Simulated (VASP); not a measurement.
# MnO2 (R-3m) in VASP: notebook, part 2 of 2

VASP 6.6.1. Earlier steps stand in the parts before.

## Step 4: Single point, PBEsol+D3(BJ), collinear spin, ferromagnetic start

This run uses another cell than the first one, of 10.45 Å³/atom.

File INCAR:

```
SYSTEM = MnO2
PREC = Accurate
ENCUT = 520
EDIFF = 1E-6
ISMEAR = -1
SIGMA = 0.05
LREAL = .FALSE.
LASPH = .TRUE.
NELM = 150
ALGO = Normal
ISIF = 2
LWAVE = .FALSE.
LCHARG = .FALSE.
ISPIN = 2
MAGMOM = 4 0 0
LORBIT = 11
LMAXMIX = 4
GGA = PS
IVDW = 12
NBANDS = 24
```

File KPOINTS:

```
Automatic mesh
0
G
  11 11 11
  0 0 0
```

File POSCAR:

```
MnO2
1.0
    1.4182782916      0.8188433534      4.4995193494
   -1.4182782916      0.8188433534      4.4995193494
    0.0000000000     -1.6376867069      4.4995193494
Mn O
1 2
Direct
    0.0000000000      0.0000000000      0.0000000000
    0.7369350270      0.7369350270      0.7369350270
    0.2630649730      0.2630649730      0.2630649730
```

Potentials or basis: VASP PAW PBE potentials, release 64 (Mn_pv, O).

On the command line:

```console
$ cat potpaw_PBE.64/Mn_pv/POTCAR potpaw_PBE.64/O/POTCAR > POTCAR
$ mpirun -np 1 vasp_std > vasp.out
```

OUTCAR:

```text
SYSTEM = MnO2
   PREC = Accurate
   ENCUT = 520
   EDIFF = 1E-6
   ISMEAR = -1
   LREAL = .FALSE.
   LASPH = .TRUE.
   NELM = 150
   ISIF = 2
   ISPIN = 2
   LORBIT = 11
   GGA = PS
   IVDW = 12
 IVDW          = 12

 ion  position               nearest neighbor table
   1  0.000  0.000  0.000-   2 1.89   3 1.89   2 1.89   2 1.89   3 1.89   3 1.89
   2  0.737  0.737  0.737-   1 1.89   1 1.89   1 1.89
   3  0.263  0.263  0.263-   1 1.89   1 1.89   1 1.89

  LATTYP: Found a trigonal (rhomboedric) cell.
 ALAT       =     4.7882869719
 COS(alpha) =     0.8245341658

  Lattice vectors:

 A1 = (   1.4182782916,   0.8188433534,   4.4995193494)
 A2 = (  -1.4182782916,   0.8188433534,   4.4995193494)
 A3 = (   0.0000000000,  -1.6376867069,   4.4995193494)

Analysis of symmetry for initial positions (statically):
=====================================================================
 Subroutine PRICEL returns:
 Original cell was already a primitive cell.

 Routine SETGRP: Setting up the symmetry group for a
 trigonal (rhombohedral) supercell.

 Subroutine GETGRP returns: Found 12 space group operations
 (whereof 12 operations were pure point group operations)
 out of a pool of 12 trial point group operations.

The static configuration has the point symmetry D_3d.

Analysis of symmetry for dynamics (positions and initial velocities):
=====================================================================
 Subroutine PRICEL returns:
 Original cell was already a primitive cell.

 Routine SETGRP: Setting up the symmetry group for a
 trigonal (rhombohedral) supercell.

 Subroutine GETGRP returns: Found 12 space group operations
 (whereof 12 operations were pure point group operations)
 out of a pool of 12 trial point group operations.

The dynamic configuration has the point symmetry D_3d.

Analysis of structural, dynamic, and magnetic symmetry:
=====================================================================
 Subroutine PRICEL returns:
 Original cell was already a primitive cell.

 Routine SETGRP: Setting up the symmetry group for a
 trigonal (rhombohedral) supercell.

 Subroutine GETGRP returns: Found 12 space group operations
 (whereof 12 operations were pure point group operations)
 out of a pool of 12 trial point group operations.

The overall configuration has the point symmetry D_3d.

 Subroutine INISYM returns: Found 12 space group operations
 (whereof 12 operations are pure point group operations),
 and found     1 'primitive' translations

----------------------------------------------------------------------------------------

                                     Primitive cell

  volume of cell :      31.3530

  direct lattice vectors                    reciprocal lattice vectors
     1.418278292  0.818843353  4.499519349     0.352540121  0.203539134  0.074081987
    -1.418278292  0.818843353  4.499519349    -0.352540121  0.203539134  0.074081987
     0.000000000 -1.637686707  4.499519349     0.000000000 -0.407078267  0.074081987

  length of vectors
     4.788286972  4.788286972  4.788286972     0.413764252  0.413764252  0.413764252

  position of ions in fractional coordinates (direct lattice)
     0.000000000  0.000000000  0.000000000
     0.736935027  0.736935027  0.736935027
[... 74 lines left out ...]
   LNONCOLLINEAR =      F non collinear calculations
   LSORBIT =      F    spin-orbit coupling
   LASPH  =      T    aspherical Exc in radial PAW
   ENCUT  =  520.0 eV  38.22 Ry    6.18 a.u.   8.90  8.90  8.90*2*pi/ulx,y,z
   NELM   =    150;   NELMIN=  2; NELMDL= -5     # of ELM steps
   EDIFF  = 0.1E-05   stopping-criterion for ELM
   LREAL  =      F    real-space projection
   EDIFFG = 0.1E-04   stopping-criterion for IOM
   NSW    =      0    number of steps for IOM
   IBRION =     -1    ionic relax: 0-MD 1-quasi-New 2-CG
   NFREE  =      0    steps in history (QN), initial steepest desc. (CG)
   ISIF   =      2    stress and relaxation
   ISYM   =      2    0-nonsym 1-usesym 2-fastsym
   POTIM  = 0.5000    time-step for ionic-motion
   TEBEG  =    0.0;   TEEND  =   0.0 temperature during run
   PSTRESS=    0.0 pullay stress
   NELECT =      25.0000    total number of electrons
   NUPDOWN=      -1.0000    fix difference up-down
   EMIN   =  10.00;   EMAX   =-10.00  energy-range for DOS
   EFERMI =   0.00;   METHOD = LEGACY
   ISMEAR =    -1;   SIGMA  =   0.05  broadening in eV -4-tet -1-fermi 0-gaus
   EFERMI_NEDOS =   21; number of points for ismear=-14 and -15
   IALGO  =     38    algorithm
   IMIX   =      4    mixing-type and parameters
     AMIX     =   0.40;   BMIX     =  1.00
     AMIX_MAG =   1.60;   BMIX_MAG =  1.00
  volume/ion in A,a.u.               =      10.45        70.53
  Fermi-wavevector in a.u.,A,eV,Ry     =   1.518081  2.868757 31.355578  2.304570
  Thomas-Fermi vector in A             =   2.627250
   LORBIT       =     11    0 simple, 1 ext, 2 COOP (PROOUT), +10 PAW based schemes
   GGA     = PS    functional components
   LHFCALC =     F    Hartree Fock is set to
   AEXX    =    0.0000 exact exchange contribution
   IVDW    =    12    specifies the selected vdW correction
   LEPSILON=     F    determine dielectric tensor
   LRPA    =     F    only Hartree local field effects (RPA)
 spin polarized calculation
  energy-cutoff  :      520.00
  volume of cell :       31.35
 maximum number of plane-waves:       860
   NGX = 17   NGY = 17   NGZ = 17

 number of electron      25.0000005 magnetization       2.9998733

 Free energy of the ion-electron system (eV)
  ---------------------------------------------------
  ext. energy  EPLUGINS =         0.00000000
  ---------------------------------------------------
  free energy    TOTEN  =       -25.04798334 eV

  energy without entropy =      -25.04795554  energy(sigma->0) =      -25.04796944

 E-fermi :   3.9553     XC(G=0): -11.2980

 val. band max:        3.6029452266   @ k =  -0.4545   0.4545   0.4545
 cond. band min:       4.2711628977   @ k =   0.0000   0.0000   0.0000
 fundamental gap:      0.6682176711
 Fermi energy:         3.9553442534

 spin component 1

 k-point     1 :       0.0000    0.0000    0.0000
  band No.  band energies     occupation
      1     -46.6065      1.00000
      2     -46.6065      1.00000
      3     -46.5946      1.00000
      4     -16.2090      1.00000
      5     -13.7445      1.00000
      6      -3.0092      1.00000
[... 637 lines left out ...]
     23      24.5026      0.00000
     24      27.6041      0.00000

 [... further k-points ...]

 spin component 2

 k-point     1 :       0.0000    0.0000    0.0000
  band No.  band energies     occupation
      1     -43.5887      1.00000
      2     -43.5887      1.00000
      3     -43.4335      1.00000
      4     -16.0234      1.00000
      5     -13.6034      1.00000
      6      -2.1769      1.00000
[... 637 lines left out ...]
     23      25.0560      0.00000
     24      28.0046      0.00000

 [... further k-points ...]

------------------------ aborting loop because EDIFF is reached ----------------------------------------

 Edisp (eV)   -0.33817

 E8    (eV) :    -0.1968

  FORCE on cell =-STRESS in cart. coord.  units (eV):
  Direction    XX          YY          ZZ          XY          YZ          ZX
  --------------------------------------------------------------------------------------
  -------------------------------------------------------------------------------------
  Total       0.18287     0.18287     0.05110     0.00000    -0.00000     0.00000
  in kB       9.34510     9.34510     2.61141     0.00000    -0.00000     0.00000
  external pressure =        7.10 kB  Pullay stress =        0.00 kB

 VOLUME and BASIS-vectors are now :
 -----------------------------------------------------------------------------
  energy-cutoff  :      520.00
  volume of cell :       31.35
      direct lattice vectors                 reciprocal lattice vectors
     1.418278292  0.818843353  4.499519349     0.352540121  0.203539134  0.074081987
    -1.418278292  0.818843353  4.499519349    -0.352540121  0.203539134  0.074081987
     0.000000000 -1.637686707  4.499519349     0.000000000 -0.407078267  0.074081987

 POSITION                                       TOTAL-FORCE (eV/Angst)
 -----------------------------------------------------------------------------------
      0.00000      0.00000      0.00000         0.000000      0.000000     -0.000000
      0.00000     -0.00000      9.94756        -0.000000     -0.000000      0.085399
      0.00000     -0.00000      3.55100        -0.000000      0.000000     -0.085399
 -----------------------------------------------------------------------------------
    total drift:                               -0.000000      0.000000     -0.000000

  FREE ENERGIE OF THE ION-ELECTRON SYSTEM (eV)
  ---------------------------------------------------
  free  energy   TOTEN  =       -25.3861484421 eV

  energy  without entropy=      -25.3861206359  energy(sigma->0) =      -25.38613454

 total charge

# of ion       s       p       d       tot
------------------------------------------
    1        0.368   6.492   4.956  11.815
    2        1.578   3.407   0.000   4.985
    3        1.578   3.407   0.000   4.985
--------------------------------------------------
tot          3.524  13.306   4.956  21.786

 magnetization (x)

# of ion       s       p       d       tot
------------------------------------------
    1        0.030   0.040   2.748   2.819
    2        0.004   0.046   0.000   0.049
    3        0.004   0.046   0.000   0.049
--------------------------------------------------
tot          0.038   0.132   2.748   2.918
```

OSZICAR:

```text
N       E                     dE             d eps       ncg     rms          rms(c)
DAV:   1     0.242350687560E+03    0.24235E+03   -0.13582E+04 14056   0.118E+03
DAV:   2    -0.180510378651E+02   -0.26040E+03   -0.24451E+03 15592   0.362E+02
DAV:   3    -0.320534745834E+02   -0.14002E+02   -0.13931E+02 16264   0.905E+01
DAV:   4    -0.321757311518E+02   -0.12226E+00   -0.12225E+00 15520   0.889E+00
DAV:   5    -0.321770951948E+02   -0.13640E-02   -0.13640E-02 16664   0.902E-01    0.322E+01
DAV:   6    -0.308383573864E+02    0.13387E+01   -0.82394E+01 16992   0.750E+01    0.383E+01
DAV:   7    -0.261733800622E+02    0.46650E+01   -0.97925E+01 16248   0.762E+01    0.152E+01
DAV:   8    -0.252183684903E+02    0.95501E+00   -0.27771E+00 15192   0.155E+01    0.606E+00
DAV:   9    -0.250424676380E+02    0.17590E+00   -0.89390E-01 19472   0.897E+00    0.224E+00
DAV:  10    -0.250507349631E+02   -0.82673E-02   -0.85942E-02 15272   0.194E+00    0.118E+00
DAV:  11    -0.250478091336E+02    0.29258E-02   -0.73270E-03 15520   0.648E-01    0.394E-01
DAV:  12    -0.250480340529E+02   -0.22492E-03   -0.73241E-04 14928   0.269E-01    0.134E-01
DAV:  13    -0.250479726429E+02    0.61410E-04   -0.44440E-04 16080   0.229E-01    0.368E-02
DAV:  14    -0.250479811772E+02   -0.85343E-05   -0.75217E-05 15168   0.759E-02    0.272E-02
DAV:  15    -0.250479827630E+02   -0.15857E-05   -0.66008E-06 13584   0.267E-02    0.139E-02
DAV:  16    -0.250479833421E+02   -0.57918E-06   -0.38415E-06 11848   0.221E-02
   1 F= -.25386148E+02 E0= -.25386135E+02  d E =-.278062E-04  mag=     3.0000
```

Wall time 14 min (1 thread of Intel Xeon 8259CL, shared host); peak memory 0.35 GiB.

What came out:

- Free energy: -25.3861 eV
- Pressure: 0.7 GPa
- Largest force: 0.085 eV/Å
- Band gap on the k mesh: 0.67 eV (least direct gap 0.74 eV)
- Net moment: 3.00 μB per cell
- Site moments: Mn +2.82; O +0.05 μB
- Valence electrons inside the program's atomic spheres: Mn 11.81; O 4.99
- Dispersion energy per atom: -0.113 eV

Forces in eV/Å, atoms in the order of the input:
```
Mn   0.000  0.000  0.000
O    0.000  0.000  0.085
O    0.000  0.000 -0.085
```

Stress tensor (GPa, compression positive):
```
0.93 0.00 0.00
0.00 0.93 0.00
0.00 0.00 0.26
```

Levels at points of the mesh, in eV from the valence-band top:
Spin up:
```
           k point  band 12  band 13  band 14  band 15  band 16  band 17
(0.00, 0.00, 0.00)    -1.50    -1.20    -0.33     2.88     2.88     7.18
```
Spin down:
```
           k point  band 8  band 9  band 10  band 11  band 12  band 13  band 14  band 15
(0.00, 0.00, 0.00)   -5.22   -1.40    -1.40    -1.01     0.67     0.67     2.39     4.24
```

Caveat: three body term missing; the PAW data sets were made with another functional, which shifts forces and pressure a little; a cell with one magnetic atom can't hold antiferromagnetic order, which such compounds often take.

## Step 5: Single point, PBEsol+D4, collinear spin, ferromagnetic start

This run uses another cell than the first one, of 10.44 Å³/atom.

File INCAR:

```
  ALGO = Normal
  EDIFF = 1E-7
  ENCUT = 520
  GGA = PS
  ISIF = 2
  ISMEAR = -1
  ISPIN = 2
  IVDW = 13
  LASPH = True
  LCHARG = False
  LMAXMIX = 4
  LORBIT = 11
  LREAL = False
  LWAVE = False
  MAGMOM = 4 0 0
  NBANDS = 24
  NELM = 150
  PREC = Accurate
  SIGMA = 0.05
```

File KPOINTS:

```
k-points
0
Gamma
  11 11 11
```

File POSCAR:

```
MnO2
1.0
    1.4186019881      0.8190302397      4.4921943872
   -1.4186019881      0.8190302397      4.4921943872
    0.0000000000     -1.6380604794      4.4921943871
Mn O
1 2
Direct
    0.0000000000      0.0000000000      0.0000000000
    0.7369366194      0.7369366194      0.7369366194
    0.2630633806      0.2630633806      0.2630633806
```

On the command line:

```console
$ cat potpaw_PBE.64/Mn_pv/POTCAR potpaw_PBE.64/O/POTCAR > POTCAR
$ mpirun -np 1 vasp_std > vasp.out
```

It took 15 min on 1 thread of Intel Xeon 8259CL, shared host; peak memory 0.35 GiB.

Results (log left out):

* Free energy: -25.3735 eV
* Pressure: 1.0 GPa
* Largest force: 0.084 eV/Å
* Band gap on the k mesh: 0.66 eV (least direct gap 0.73 eV)
* Net moment: 3.00 μB per cell
* Site moments: Mn +2.82; O +0.05 μB
* Valence electrons inside the program's atomic spheres: Mn 11.82; O 4.99
* Dispersion energy per atom: -0.109 eV

Forces on the atoms (eV/Å):
```
Mn   0.000  0.000  0.000
O    0.000  0.000  0.084
O    0.000  0.000 -0.084
```

Stress tensor (GPa, compression positive):
```
1.22 0.00 0.00
0.00 1.22 0.00
0.00 0.00 0.64
```

Levels at points of the mesh, in eV from the valence-band top:
Spin up:
| k point | band 10 | band 11 | band 12 | band 13 | band 14 | band 15 | band 16 | band 17 | band 18 | band 19 |
| --- | --- | --- | --- | --- | --- | --- | --- | --- | --- | --- |
| (0.00, 0.00, 0.00) | -2.44 | -1.50 | -1.50 | -1.20 | -0.33 | 2.88 | 2.88 | 7.18 | 10.23 | 15.23 |
Spin down:
```csv
k point,band 9,band 10,band 11,band 12,band 13,band 14
"(0.00, 0.00, 0.00)",-1.41,-1.41,-1.01,0.66,0.66,2.39
```

Caveat: the PAW data sets were made with another functional, which shifts forces and pressure a little; a cell with one magnetic atom can't hold antiferromagnetic order, which such compounds often take.

## Step 6: Summary

| level | potentials or basis | cell | cutoff (eV) | gap on the mesh (eV) | pressure (GPa) | moment (μB) | largest force (eV/Å) |
| --- | --- | --- | --- | --- | --- | --- | --- |
| PBE | VASP PAW PBE potentials, release 64 (Mn_sv, O) | a = 4.967 Å, angles 34.1°, 3 atoms, atomic positions A | 700 | 1.06 | -6.2 | 3.00 | 0.57 |
| PBEsol+D3(BJ) | VASP PAW PBE potentials, release 64 (Mn_pv, O) | a = 4.758 Å, angles 34.7°, 3 atoms, atomic positions B | 520 | 0.66 | 1.0 | 3.00 | 0.09 |
| PBEsol+D3(BJ) | VASP PAW PBE potentials, release 64 (Mn_pv, O) | a = 4.788 Å, angles 34.5°, 3 atoms, atomic positions C | 520 | 0.67 | 0.7 | 3.00 | 0.09 |
| PBEsol+D4 | VASP PAW PBE potentials, release 64 (Mn_pv, O) | a = 4.782 Å, angles 34.5°, 3 atoms, atomic positions C | 520 | 0.66 | 1.0 | 3.00 | 0.08 |

Alike in all rows: task single point; spin collinear, ferromagnetic start; k mesh 11 × 11 × 11; smearing fermi-dirac 0.05 eV.

Caveats: a cell with one magnetic atom can't hold antiferromagnetic order, which such compounds often take; the PAW data sets were made with another functional, which shifts forces and pressure a little (at least some runs); the cell stands under tension (at least some runs); three body term missing (at least some runs).

Absolute energies hang on the potentials; compare differences alone.
